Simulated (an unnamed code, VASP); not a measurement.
# Two plane-wave programs on PbS

```
Pb S
1.0
     4.16991    0.00000    0.00000
    -2.08495    3.61125    0.00000
     0.00000    0.00000    3.86246
Pb S
1 1
Direct
  0.00000 0.00000 0.00000
  0.66667 0.33333 0.50000
```

Alike in both runs: task single point; functional PBE0; k mesh 4 × 4 × 4; occupations fermi-dirac, width 0.05 eV; no spin polarisation.

```csv
,VASP,unnamed code
version,VASP 6.6.1,unnamed code
potentials or method,"VASP PAW PBE potentials, release 64 (Pb_d, S)",unnamed-code PAW
plane-wave cutoff (eV),520,420
valence electrons in the cell,20,20
```

The unnamed code gave:

```
gap on the k mesh at the Fermi level (eV)                     : 1.54
least direct gap on the mesh (eV)                             : 2.03
pressure (GPa)                                                : -3.8
traceless stress, the component that is largest in VASP (GPa) : -0.52
```

**Question.** Estimate VASP's values.

**Answer.** gap on the k mesh at the Fermi level (eV): 1.60; least direct gap on the mesh (eV): 2.09; pressure (GPa): -3.9; traceless stress, the component that is largest in VASP (GPa): -0.52.

The functional is the same, so the differences come from potentials, cutoffs and numerics.

The k mesh is coarse, so the values compare programs but aren't converged. Spin-orbit coupling is off throughout.

How long it took:

- unnamed code: 63 s of wall time on 2 threads of an Intel Xeon at 2.5 GHz (Skylake/Cascade Lake), started by `dft run input.yaml --threads 2 --pin off --max-ram 5632MiB --backend cpu --events-out ev --progress --plain --runs-dir out`.

Each time is that of a single run on a shared host, so it is rough. A time includes anything else that the run computed. The unnamed code was a development build. These times show the scale of the cost.
